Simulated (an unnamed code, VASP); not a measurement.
B: VASP beside the unnamed code

```xyz
1
Lattice="1.1452 0.6612 1.4788 -1.1452 0.6612 1.4788 0.0000 -1.3223 1.4788" Properties=species:S:1:pos:R:3 pbc="T T T"
B     0.0000    0.0000    0.0000
```

Alike in both runs: task single point; functional r2SCAN; k mesh 9 × 9 × 9; occupations gaussian, width 0.1 eV; no spin polarisation.

|  | VASP | unnamed code |
| --- | --- | --- |
| version | VASP 6.6.1 | unnamed code |
| potentials or method | VASP PAW PBE potentials, release 64 (B), cutoff 550 eV | scalar-relativistic, plane waves, PAW |
| valence electrons in the cell | 3 | 3 |

The unnamed code gave:

```
gap on the k mesh at the Fermi level (eV)                     : none
pressure (GPa)                                                : -22.9
traceless stress, the component that is largest in VASP (GPa) : -38.72
```

**Question.** Which values does VASP return?

**Answer.** gap on the k mesh at the Fermi level (eV): none; pressure (GPa): -23.0; traceless stress, the component that is largest in VASP (GPa): -39.08.

VASP's potentials were made for PBE, not for r2SCAN. A gap of «none» marks a metal or a gap that the smearing closes. The functional is the same, so the differences come from potentials, cutoffs and numerics.

The k mesh is coarse, so the values compare programs but aren't converged.
